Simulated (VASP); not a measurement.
# GaN (P1) in VASP: further runs

The runs below take GaN through single point, with PBEsol.

All numbers are computed with VASP 6.6.1; they aren't measurements. Logs are shortened: lines on timing, memory, paths and dates and some standing lists are left out, and cuts for length are marked.

### Step 1. The cell of the first run

The typed cell holds 4 atoms: a = 3.183 Å, b = 3.183 Å, c = 5.185 Å, α = 90.00°, β = 90.00°, γ = 120.00°.

### Step 2. Single point, PBEsol (atoms moved at random)

INCAR reads:

```
SYSTEM = GaN
ALGO = Normal ; EDIFF = 1E-7
ENCUT = 520 ; GGA = PS
ISIF = 2 ; ISMEAR = 0
LASPH = .True. ; LCHARG = .True.
LELF = .True. ; LREAL = .False.
LVHAR = .True. ; LWAVE = .False.
NBANDS = 26 ; NELM = 100
PREC = Accurate ; SIGMA = 0.05
```

KPOINTS reads:

```
k-points
0
Gamma
  12 12 6
  0 0 0
```

POSCAR reads:

```
GaN
1.0
    3.1825784872      0.0000000000      0.0000000000
   -1.5912892436      2.7561938194      0.0000000000
    0.0000000000      0.0000000000      5.1854260795
Ga N
2 2
Direct
    0.3355598600      0.6619398298      0.9641017469
    0.6779849636      0.2608494263      0.4993424477
    0.3389161855      0.7540036327      0.3998596511
    0.6475389909      0.3232071112      0.8866961543
```

Potentials or basis: VASP PAW PBE potentials, release 64 (Ga_d, N).

The run is started by

```sh
$ cat potpaw_PBE.64/Ga_d/POTCAR potpaw_PBE.64/N/POTCAR > POTCAR
$ mpirun -np 1 vasp_std > vasp.out
```

OUTCAR:

```text
SYSTEM = GaN
   EDIFF = 1E-7
   ENCUT = 520
   GGA = PS
   ISIF = 2
   ISMEAR = 0
   LASPH = .True.
   LREAL = .False.
   NELM = 100
   PREC = Accurate

 ion  position               nearest neighbor table
   1  0.336  0.662  0.964-   4 1.84   4 1.87   4 1.94   3 2.28
   2  0.678  0.261  0.499-   3 1.51   3 1.96   4 2.03
   3  0.339  0.754  0.400-   2 1.51   2 1.96   1 2.28
   4  0.648  0.323  0.887-   1 1.84   1 1.87   1 1.94   2 2.03

  LATTYP: Found a hexagonal cell.
 ALAT       =     3.1825784872
 C/A-ratio  =     1.6293160091

  Lattice vectors:

 A1 = (   3.1825784872,   0.0000000000,   0.0000000000)
 A2 = (  -1.5912892436,   2.7561938194,   0.0000000000)
 A3 = (   0.0000000000,   0.0000000000,   5.1854260795)

Analysis of symmetry for initial positions (statically):
=====================================================================
 Subroutine PRICEL returns:
 Original cell was already a primitive cell.

 Routine SETGRP: Setting up the symmetry group for a
 hexagonal supercell.

 Subroutine GETGRP returns: Found  1 space group operations
 (whereof  1 operations were pure point group operations)
 out of a pool of 24 trial point group operations.

The static configuration has the point symmetry C_1 .

Analysis of symmetry for dynamics (positions and initial velocities):
=====================================================================
 Subroutine PRICEL returns:
 Original cell was already a primitive cell.

 Routine SETGRP: Setting up the symmetry group for a
 hexagonal supercell.

 Subroutine GETGRP returns: Found  1 space group operations
 (whereof  1 operations were pure point group operations)
 out of a pool of 24 trial point group operations.

The dynamic configuration has the point symmetry C_1 .

 Subroutine INISYM returns: Found  1 space group operations
 (whereof  1 operations are pure point group operations),
 and found     1 'primitive' translations

----------------------------------------------------------------------------------------

                                     Primitive cell

  volume of cell :      45.4855

  direct lattice vectors                    reciprocal lattice vectors
     3.182578487  0.000000000  0.000000000     0.314210633  0.181409593  0.000000000
    -1.591289244  2.756193819  0.000000000     0.000000000  0.362819187  0.000000000
     0.000000000  0.000000000  5.185426080     0.000000000  0.000000000  0.192848183

  length of vectors
     3.182578487  3.182578487  5.185426080     0.362819187  0.362819187  0.192848183

  position of ions in fractional coordinates (direct lattice)
     0.335559860  0.661939830  0.964101747
     0.677984964  0.260849426  0.499342448
     0.338916185  0.754003633  0.399859651
     0.647538991  0.323207111  0.886696154

  ion indices of the primitive-cell ions
   primitive index   ion index
                 1           1
                 2           2
                 3           3
                 4           4

----------------------------------------------------------------------------------------

 KPOINTS: k-points

Automatic generation of k-mesh.
 Grid dimensions read from file:
 generate k-points for:   12   12    6

 Generating k-lattice:

  Cartesian coordinates                     Fractional coordinates (reciprocal lattice)
     0.026184219  0.015117466  0.000000000     0.083333333  0.000000000  0.000000000
     0.000000000  0.030234932  0.000000000     0.000000000  0.083333333  0.000000000
     0.000000000  0.000000000  0.032141364     0.000000000  0.000000000  0.166666667

  Length of vectors
     0.030234932  0.030234932  0.032141364

  Shift w.r.t. Gamma in fractional coordinates (k-lattice)
     0.000000000  0.000000000  0.000000000

 Subroutine IBZKPT returns following result:
 ===========================================

 Found    436 irreducible k-points:

 Following reciprocal coordinates:
            Coordinates               Weight
  0.000000  0.000000  0.000000      1.000000
  0.083333  0.000000  0.000000      2.000000
  0.000000  0.083333  0.000000      2.000000
 -0.083333  0.083333  0.000000      2.000000
  0.166667  0.000000  0.000000      2.000000
  0.000000  0.166667  0.000000      2.000000
[... 16 lines left out ...]
  0.166667  0.083333  0.000000      2.000000
 -0.083333  0.250000  0.000000      2.000000
 [... further k-points ...]
   k-points           NKPTS =    436   k-points in BZ     NKDIM =    436   number of bands    NBANDS=     26
   number of dos      NEDOS =    301   number of ions     NIONS =      4
   total plane-waves  NPLWV =  23040
   dimension x,y,z NGX =    24 NGY =   24 NGZ =   40
   dimension x,y,z NGXF=    48 NGYF=   48 NGZF=   80
   ions per type =               2   2
   NGX,Y,Z   is equivalent  to a cutoff of  12.54, 12.54, 12.82 a.u.
   NGXF,Y,Z  is equivalent  to a cutoff of  25.07, 25.07, 25.65 a.u.
 SYSTEM =  GaN
   PREC   = accura    normal or accurate (medium, high low for compatibility)
   ISTART =      0    job   : 0-new  1-cont  2-samecut
   ICHARG =      2    charge: 1-file 2-atom 10-const
   ISPIN  =      1    spin polarized calculation?
   LNONCOLLINEAR =      F non collinear calculations
   LSORBIT =      F    spin-orbit coupling
   LASPH  =      T    aspherical Exc in radial PAW
   ENCUT  =  520.0 eV  38.22 Ry    6.18 a.u.   5.92  5.92  9.64*2*pi/ulx,y,z
   NELM   =    100;   NELMIN=  2; NELMDL= -5     # of ELM steps
   EDIFF  = 0.1E-06   stopping-criterion for ELM
   LREAL  =      F    real-space projection
   EDIFFG = 0.1E-05   stopping-criterion for IOM
   NSW    =      0    number of steps for IOM
   IBRION =     -1    ionic relax: 0-MD 1-quasi-New 2-CG
   NFREE  =      0    steps in history (QN), initial steepest desc. (CG)
   ISIF   =      2    stress and relaxation
   ISYM   =      2    0-nonsym 1-usesym 2-fastsym
   POTIM  = 0.5000    time-step for ionic-motion
   TEBEG  =    0.0;   TEEND  =   0.0 temperature during run
   PSTRESS=    0.0 pullay stress
   NELECT =      36.0000    total number of electrons
   NUPDOWN=      -1.0000    fix difference up-down
   EMIN   =  10.00;   EMAX   =-10.00  energy-range for DOS
   EFERMI =   0.00;   METHOD = LEGACY
   ISMEAR =     0;   SIGMA  =   0.05  broadening in eV -4-tet -1-fermi 0-gaus
   EFERMI_NEDOS =   21; number of points for ismear=-14 and -15
   IALGO  =     38    algorithm
   IMIX   =      4    mixing-type and parameters
     AMIX     =   0.40;   BMIX     =  1.00
     AMIX_MAG =   1.60;   BMIX_MAG =  1.00
  volume/ion in A,a.u.               =      11.37        76.74
  Fermi-wavevector in a.u.,A,eV,Ry     =   1.514321  2.861651 31.200438  2.293168
  Thomas-Fermi vector in A             =   2.623994
   LORBIT       =      0    0 simple, 1 ext, 2 COOP (PROOUT), +10 PAW based schemes
   GGA     = PS    functional components
   LHFCALC =     F    Hartree Fock is set to
   AEXX    =    0.0000 exact exchange contribution
   IVDW    =     0    specifies the selected vdW correction
   LEPSILON=     F    determine dielectric tensor
   LRPA    =     F    only Hartree local field effects (RPA)
 non-spin polarized calculation
 Gauss-broadening in eV      SIGMA  =   0.05
  energy-cutoff  :      520.00
  volume of cell :       45.49
 maximum number of plane-waves:      1248
   NGX = 11   NGY = 11   NGZ = 19

 number of electron      35.9999995 magnetization

 Free energy of the ion-electron system (eV)
  ---------------------------------------------------
  ext. energy  EPLUGINS =         0.00000000
  ---------------------------------------------------
  free energy    TOTEN  =       -23.32981675 eV

  energy without entropy =      -23.32981675  energy(sigma->0) =      -23.32981675

 E-fermi :   6.0808     XC(G=0): -11.8910

 val. band max:        5.7868979286   @ k =   0.0000   0.0000   0.0000
 cond. band min:       7.1229063652   @ k =   0.0000   0.0000   0.0000
 fundamental gap:      1.3360084366
 Fermi energy:         6.0807888321

 k-point     1 :       0.0000    0.0000    0.0000
  band No.  band energies     occupation
      1     -11.5476      2.00000
      2     -10.7495      2.00000
      3      -8.6478      2.00000
      4      -8.6095      2.00000
      5      -8.3866      2.00000
      6      -8.3769      2.00000
[... 18 lines left out ...]
     25      16.2163      0.00000
     26      19.1721      0.00000

 k-point     2 :       0.0833    0.0000    0.0000
  band No.  band energies     occupation
      1     -11.4797      2.00000
      2     -10.7135      2.00000
      3      -8.6344      2.00000
      4      -8.6035      2.00000
      5      -8.3884      2.00000
      6      -8.3656      2.00000
[... 18 lines left out ...]
     25      16.2776      0.00000
     26      19.1222      0.00000

 k-point     3 :       0.0000    0.0833    0.0000
  band No.  band energies     occupation
      1     -11.4757      2.00000
      2     -10.7131      2.00000
      3      -8.6433      2.00000
      4      -8.5931      2.00000
      5      -8.3850      2.00000
      6      -8.3632      2.00000
[... 18 lines left out ...]
     25      16.1793      0.00000
     26      18.5874      0.00000

 k-point     4 :      -0.0833    0.0833    0.0000
  band No.  band energies     occupation
      1     -11.4966      2.00000
      2     -10.7202      2.00000
      3      -8.6403      2.00000
      4      -8.5971      2.00000
      5      -8.3849      2.00000
      6      -8.3679      2.00000
[... 18 lines left out ...]
     25      16.3428      0.00000
     26      19.1256      0.00000

 k-point     5 :       0.1667    0.0000    0.0000
  band No.  band energies     occupation
      1     -11.2920      2.00000
      2     -10.6188      2.00000
      3      -8.6046      2.00000
      4      -8.5749      2.00000
      5      -8.3792      2.00000
      6      -8.3636      2.00000
[... 18 lines left out ...]
     25      16.6313      0.00000
     26      18.6150      0.00000

 k-point     6 :       0.0000    0.1667    0.0000
  band No.  band energies     occupation
      1     -11.2764      2.00000
      2     -10.6179      2.00000
      3      -8.6212      2.00000
      4      -8.5490      2.00000
      5      -8.3793      2.00000
      6      -8.3343      2.00000
[... 427 lines left out ...]
 k-point    21 :      -0.0833    0.1667    0.0000
  band No.  band energies     occupation
      1     -11.3781      2.00000
      2     -10.6589      2.00000
      3      -8.6259      2.00000
      4      -8.5673      2.00000
      5      -8.3785      2.00000
      6      -8.3540      2.00000
[... 18 lines left out ...]
     25      16.1622      0.00000
     26      18.6753      0.00000

 k-point    22 :      -0.1667    0.0833    0.0000
  band No.  band energies     occupation
      1     -11.3887      2.00000
      2     -10.6600      2.00000
      3      -8.6163      2.00000
      4      -8.5841      2.00000
      5      -8.3876      2.00000
      6      -8.3591      2.00000
[... 18 lines left out ...]
     25      16.3709      0.00000
     26      18.6419      0.00000

 k-point    23 :       0.1667    0.0833    0.0000
  band No.  band energies     occupation
      1     -11.0922      2.00000
      2     -10.5317      2.00000
      3      -8.6029      2.00000
      4      -8.5161      2.00000
      5      -8.3722      2.00000
      6      -8.3409      2.00000
[... 18 lines left out ...]
     25      16.9367      0.00000
     26      18.3799      0.00000

 k-point    24 :      -0.0833    0.2500    0.0000
  band No.  band energies     occupation
      1     -11.1546      2.00000
      2     -10.5528      2.00000
      3      -8.5837      2.00000
      4      -8.5220      2.00000
      5      -8.3768      2.00000
      6      -8.3403      2.00000
[... 18 lines left out ...]
     25      16.6752      0.00000
     26      18.3510      0.00000

 [... further k-points ...]

------------------------ aborting loop because EDIFF is reached ----------------------------------------

  FORCE on cell =-STRESS in cart. coord.  units (eV):
  Direction    XX          YY          ZZ          XY          YZ          ZX
  --------------------------------------------------------------------------------------
  -------------------------------------------------------------------------------------
  Total        0.7117855     18.5122134      1.3479509      2.5123867      6.2693006      1.4401819
  in kB       25.0718502    652.0720819     47.4800674     88.4960201    220.8291258     50.7288002
  external PRESSURE =     241.5413331 kB  Pullay stress =       0.0000000 kB

 VOLUME and BASIS-vectors are now :
 -----------------------------------------------------------------------------
  energy-cutoff  :      520.00
  volume of cell :       45.49
      direct lattice vectors                 reciprocal lattice vectors
     3.182578487  0.000000000  0.000000000     0.314210633  0.181409593  0.000000000
    -1.591289244  2.756193819  0.000000000     0.000000000  0.362819187  0.000000000
     0.000000000  0.000000000  5.185426080     0.000000000  0.000000000  0.192848183

 POSITION                                       TOTAL-FORCE (eV/Angst)
 -----------------------------------------------------------------------------------
      0.01461      1.82443      4.99928        -1.083255      0.002300      2.484629
      1.74265      0.71895      2.58930         2.055843     14.249321      3.858948
     -0.12121      2.07818      2.07344        -2.175394    -14.521804     -5.590093
      1.54653      0.89082      4.59790         1.202806      0.270182     -0.753483
 -----------------------------------------------------------------------------------
    total drift:                               -0.000060     -0.000364      0.000088

  FREE ENERGIE OF THE ION-ELECTRON SYSTEM (eV)
  ---------------------------------------------------
  free  energy   TOTEN  =       -23.3298167520 eV

  energy  without entropy=      -23.3298167520  energy(sigma->0) =      -23.32981675
```

Run time: 2.5 min. Hardware: 1 thread of Intel Xeon 6975P-C (Granite Rapids), shared host; peak memory 0.49 GiB.

Results:

| Property | Result |
| --- | --- |
| Free energy | -23.3298 eV |
| Pressure | 24.2 GPa |
| Largest force | 15.712 eV/Å |
| Band gap on the k mesh | 1.34 eV, direct |

Forces in eV/Å, atoms in the order of the input:
```
Ga   -1.083   0.002   2.485
Ga    2.056  14.249   3.859
N    -2.175 -14.522  -5.590
N     1.203   0.270  -0.753
```

Levels at points of the mesh, in eV from the valence-band top:
```csv
k point,band 14,band 15,band 16,band 17,band 18,band 19,band 20,band 21,band 22,band 23
"(0.00, 0.00, 0.00)",-2.33,-1.82,-1.13,-0.31,0.00,1.34,3.49,8.01,9.16,9.24
"(0.50, 0.00, 0.00)",-6.08,-4.54,-3.53,-2.19,-1.01,3.68,4.37,5.05,7.69,9.05
"(0.00, 0.50, 0.00)",-6.86,-3.87,-3.50,-3.04,-1.42,3.93,5.50,6.42,7.17,8.48
"(0.50, 0.50, 0.00)",-5.27,-4.56,-3.76,-2.21,-1.47,3.84,4.47,4.68,7.82,9.73
"(0.00, 0.00, 0.50)",-3.64,-2.00,-1.80,-1.40,-0.02,3.19,3.94,6.88,8.24,8.91
"(0.50, 0.00, 0.50)",-7.01,-3.50,-2.69,-2.02,-1.09,3.46,3.84,5.69,6.54,8.98
"(0.00, 0.50, 0.50)",-7.47,-3.38,-2.52,-1.74,-1.45,3.10,3.83,6.42,7.26,8.97
"(0.50, 0.50, 0.50)",-5.94,-3.41,-2.75,-2.60,-1.68,3.70,4.31,5.61,6.77,9.17
```

Caveat: the cell differs from its parent crystal (atoms moved at random); the PAW data sets were made with another functional, which shifts forces and pressure a little. A k mesh can miss the band edges.

### Step 3. Single point, PBEsol (atoms moved at random and the cell strained at random)

INCAR reads:

```
SYSTEM = GaN
PREC = Accurate
ENCUT = 520
EDIFF = 1E-7
ISMEAR = 0
SIGMA = 0.05
LREAL = .False.
LASPH = .True.
NELM = 80
ALGO = Normal
ISIF = 2
LWAVE = .False.
LCHARG = .True.
GGA = PS
LELF = .True.
LVHAR = .True.
NBANDS = 26
```

KPOINTS reads:

```
Automatic mesh
0
Gamma
  12 12 6
  0 0 0
```

POSCAR reads:

```
GaN
1.0
    3.2164697902      0.0003823894     -0.0067274588
   -1.6079037361      2.7616202094      0.0223425501
   -0.0109611563      0.0357062232      5.2041834122
Ga N
2 2
Direct
    0.3693855891      0.6866152587      0.9883220023
    0.6098798538      0.3563485998      0.4848354378
    0.3998543767      0.6607895760      0.4248380124
    0.6208801804      0.2962465656      0.8520045475
```

Potentials or basis: VASP PAW PBE potentials, release 64 (Ga_d, N).

The run is started by

```sh
$ cat potpaw_PBE.64/Ga_d/POTCAR potpaw_PBE.64/N/POTCAR > POTCAR
$ mpirun -np 1 vasp_std > vasp.out
```

Run time: 2.6 min. Hardware: 1 thread of Intel Xeon 6975P-C (Granite Rapids), shared host; peak memory 0.5 GiB.

It converged, with:

- Free energy: -22.1980 eV
- Pressure: 28.1 GPa
- Largest force: 20.902 eV/Å
- Band gap on the k mesh: 1.35 eV, direct

Forces on the atoms (eV/Å):
```
Ga   -0.618  -1.794   0.438
Ga   15.996 -11.207   4.147
N   -16.237  11.228  -6.868
N     0.859   1.773   2.283
```

Stress tensor (GPa, compression positive):
```
 49.74 -45.67  15.24
-45.67  31.23 -16.12
 15.24 -16.12   3.23
```

Levels at points of the mesh, in eV from the valence-band top:
| k point | band 14 | band 15 | band 16 | band 17 | band 18 | band 19 | band 20 | band 21 | band 22 | band 23 |
| --- | --- | --- | --- | --- | --- | --- | --- | --- | --- | --- |
| (0.00, 0.00, 0.00) | -2.30 | -0.88 | -0.34 | -0.25 | 0.00 | 1.35 | 3.92 | 7.61 | 9.28 | 9.45 |
| (0.50, 0.00, 0.00) | -4.86 | -4.48 | -3.26 | -1.65 | -0.96 | 3.58 | 4.10 | 4.61 | 8.84 | 9.65 |
| (0.00, 0.50, 0.00) | -5.95 | -4.14 | -2.70 | -1.97 | -1.13 | 3.88 | 4.42 | 5.27 | 8.85 | 9.11 |
| (0.50, 0.50, 0.00) | -6.10 | -3.56 | -3.02 | -2.68 | -1.13 | 4.43 | 5.18 | 5.48 | 8.51 | 9.36 |
| (0.00, 0.00, 0.50) | -3.75 | -2.03 | -1.07 | -0.25 | -0.10 | 3.62 | 3.89 | 5.99 | 8.86 | 9.32 |
| (0.50, 0.00, 0.50) | -5.80 | -2.99 | -2.68 | -1.99 | -1.76 | 3.96 | 4.52 | 5.25 | 7.29 | 8.85 |
| (0.00, 0.50, 0.50) | -6.95 | -2.31 | -2.16 | -1.63 | -1.25 | 3.09 | 3.93 | 5.22 | 7.40 | 9.43 |
| (0.50, 0.50, 0.50) | -6.79 | -2.47 | -2.09 | -1.66 | -1.17 | 3.03 | 3.78 | 6.63 | 7.23 | 9.48 |

Caveat: the cell differs from its parent crystal (atoms moved at random and the cell strained at random); the PAW data sets were made with another functional, which shifts forces and pressure a little.
